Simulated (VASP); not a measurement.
A run of VASP 6.6.1:

Contents of INCAR:

```
PREC = Accurate ; ENCUT = 520
EDIFF = 1E-7 ; ISMEAR = 0
SIGMA = 0.02 ; LREAL = False
LASPH = True ; NELM = 80
ALGO = Normal ; ISIF = 2
LWAVE = False ; LCHARG = False
GGA = PE ; NBANDS = 10
```

KPOINTS

```
regular mesh
0
Gamma
  8 8 6
```

The input POSCAR:

```
H
1.0
    1.9392588434     -3.2306697004      0.0000000000
    1.9392588434      3.2306697004      0.0000000000
    0.0000000000      0.0000000000      5.2160934512
H
4
Direct
    0.6698017442      0.3301982558      0.1780147791
    0.3301982558      0.6698017442      0.6780147791
    0.3301982558      0.6698017442      0.8219852209
    0.6698017442      0.3301982558      0.3219852209
```

Potentials or basis: VASP PAW PBE potentials, release 64 (H).

The run is started by

```bash
$ cat potpaw_PBE.64/H/POTCAR > POTCAR
$ mpirun -np 1 vasp_std > vasp.out
```

Hardware: 1 thread of Intel(R) Xeon(R) 6975P-C (Granite Rapids) (shared host).

Task: Estimate the wall time of this run.

Result: It took 15 s on 1 thread of Intel(R) Xeon(R) 6975P-C (Granite Rapids), with other jobs on the host, peak memory 0.19 GiB. Counts: scf iterations 12, k points 84.
